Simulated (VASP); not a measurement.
Write the native input for VASP 6.6.1 that does the following.

| Item | Value |
| --- | --- |
| Task | single point |
| Functional | PBEsol |
| Potentials or basis | VASP PAW PBE potentials, release 64 (As) |
| Cutoff | 500 eV |
| k mesh | 21 × 21 × 21 |
| Occupations | gaussian, width 0.1 eV |
| Spin | no spin polarisation |
| Dipole correction | no |
| Further INCAR settings | ALGO = Normal; EDIFF = 1e-06; NBANDS = 8 |

The structure of As lies in POSCAR:

```
As
1.0
    1.9010764895      1.0975870229      1.5522927912
   -1.9010764895      1.0975870229      1.5522927912
    0.0000000000     -2.1951740459      1.5522927912
As
1
Direct
    0.0000000000      0.0000000000      0.0000000000
```

This isn't the form of As at room conditions, which is rhombohedral.

One way to write it, as run:

INCAR

```
SYSTEM = As
PREC     = Accurate       ! precision mode
ENCUT    = 500            ! plane-wave cutoff, eV
EDIFF    = 1E-6           ! SCF threshold, eV
ISMEAR   = 0              ! smearing method
SIGMA    = 0.1            ! smearing width, eV
LREAL    = .FALSE.        ! projectors in reciprocal space
LASPH    = .TRUE.         ! aspherical terms in the spheres
NELM     = 120            ! most SCF steps
ALGO     = Normal         ! electronic algorithm
ISIF     = 2              ! what is computed and relaxed
LWAVE    = .FALSE.        ! write WAVECAR
LCHARG   = .TRUE.         ! write CHGCAR
GGA      = PS             ! functional
LELF     = .TRUE.         ! ELF
LVHAR    = .TRUE.       
NBANDS   = 8              ! bands
GGA_COMPAT= .FALSE.
```

KPOINTS

```
regular mesh
0
G
  21 21 21
  0 0 0
```

Potentials or basis: VASP PAW PBE potentials, release 64 (As).

Launch:

```sh
$ cat potpaw_PBE.64/As/POTCAR > POTCAR
$ mpirun -np 1 vasp_std > vasp.out
```

It gave:

```json
{
 "Pressure": "0.3 GPa",
 "Band gap on the k mesh": "zero (an odd number of electrons rules out a gap without spin polarisation)"
}
```

Caveat: the PAW data sets were made with another functional, which shifts forces and pressure a little; an odd number of electrons without spin polarisation forces a metal; a magnetic or distorted state may lie lower.

Wall time 91 s on 1 thread of AMD EPYC (Zen 3), on a shared host, peak memory 0.2 GiB.
